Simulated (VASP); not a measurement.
Runs of VASP 6.6.1 on CeC. The structure is cubic, space group Fm-3m (No. 225). The conventional cell has a = 5.192 Å, b = 5.192 Å, c = 5.192 Å, α = 90.00°, β = 90.00°, γ = 90.00°. Within 3.4 Å of Ce (site symmetry m-3m) lie 6 C at 2.60 Å. Within 3.4 Å of C (site symmetry m-3m) lie 6 Ce at 2.60 Å. 

| level | potentials or basis | fixed moment (μB) | k mesh | smearing | gap on the mesh (eV) | pressure (GPa) | moment (μB) |
| --- | --- | --- | --- | --- | --- | --- | --- |
| PBE | VASP PAW PBE potentials, release 64 (Ce, C) | 1.5 | 7 × 7 × 7 | fermi-dirac 0.05 eV | - | 0.8 | 1.50 |
| PBE | VASP PAW PBE potentials, release 64 (Ce, C) | - | 9 × 9 × 9 | fermi-dirac 0.05 eV | none | (a) | 0.00 |
| PBE | VASP PAW PBE potentials, release 64 (Ce, C) | 0.5 | 7 × 7 × 7 | fermi-dirac 0.05 eV | - | -0.5 | 0.50 |
| LDA | VASP PAW LDA potentials, release 64 (Ce, C) | - | 9 × 9 × 9 | gaussian 0.02 eV | none | (b) | 0.00 |
| PBE | VASP PAW PBE potentials, release 64 (Ce, C) | 0.2 | 7 × 7 × 7 | fermi-dirac 0.05 eV | - | 0.2 | 0.20 |

Alike in all rows: task single point; spin collinear, ferromagnetic start; cell as given; cutoff (eV) 600.

Estimate the missing entries.

(a) -0.1; (b) -6.7.

Caveats: the magnetic or orbital state may not be the lowest; spin-orbit coupling is left out, which moves the levels of the heavy elements; semilocal functionals describe open f shells poorly, which spoils levels, moments and volumes; the total moment is fixed, so each spin has its own Fermi level and the state may be an excited one (at least some runs); the moments typed at the start vanished in this run (at least some runs); the cell stands under tension (at least some runs).

A k mesh can miss the band edges, and the runs leave out spin-orbit coupling on Ce.

A gap of «none» marks levels without a gap at the run's occupations.

Wall-clock times with 2 atoms in the input: PBE single point (4 runs), 46 s to 2.2 min each; LDA single point, 4.3 min. They ran on one MPI rank of Intel Xeon (Emerald Rapids) or Intel Xeon 8481C. Launch command: `mpirun -np 1 vasp_std > vasp.out`. The times give a sense of scale, and aren't a controlled comparison. The hosts were shared with other jobs, which can slow a run.
